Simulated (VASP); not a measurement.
Runs of VASP 6.6.1 on SBr3. The structure is that of space group I4/mmm (No. 139), or close to it. The cells are those of the table. 

```tsv
cell	gap on the mesh (eV)	pressure (GPa)
a = 8.456 Å, angles 153.8, 153.8, 37.4°, 4 atoms	none	1.8
a = 8.572 Å, angles 153.8, 153.8, 37.4°, 4 atoms	none	(a)
a = 8.397 Å, angles 153.8, 153.8, 37.4°, 4 atoms	none	2.7
a = 8.629 Å, angles 153.8, 153.8, 37.4°, 4 atoms	none	-0.4
a = 8.515 Å, angles 153.8, 153.8, 37.4°, 4 atoms	none	(b)
```

Alike in all rows: task single point; level PBE; potentials or basis VASP PAW PBE potentials, release 64 (Br, S); no spin polarisation; k mesh 10 × 10 × 10; cutoff (eV) 520; smearing fermi-dirac 0.05 eV.

Estimate the missing entries.

(a) 0.2; (b) 1.0.

Caveats: an odd number of electrons without spin polarisation forces a metal; a magnetic or distorted state may lie lower.

A k mesh can miss the band edges, and the runs leave out spin-orbit coupling on Br.

A gap of «none» marks levels without a gap at the run's occupations.

Cost: 5 timed runs behind this (PBE single point; inputs of 4 atoms) took 13 to 15 min of wall time each (median 14 min), on one MPI rank of Intel Xeon Platinum 8259CL (Skylake/Cascade Lake). Launch command: `mpirun -np 1 vasp_std > vasp.out`. The hosts were shared, so the times are rough.
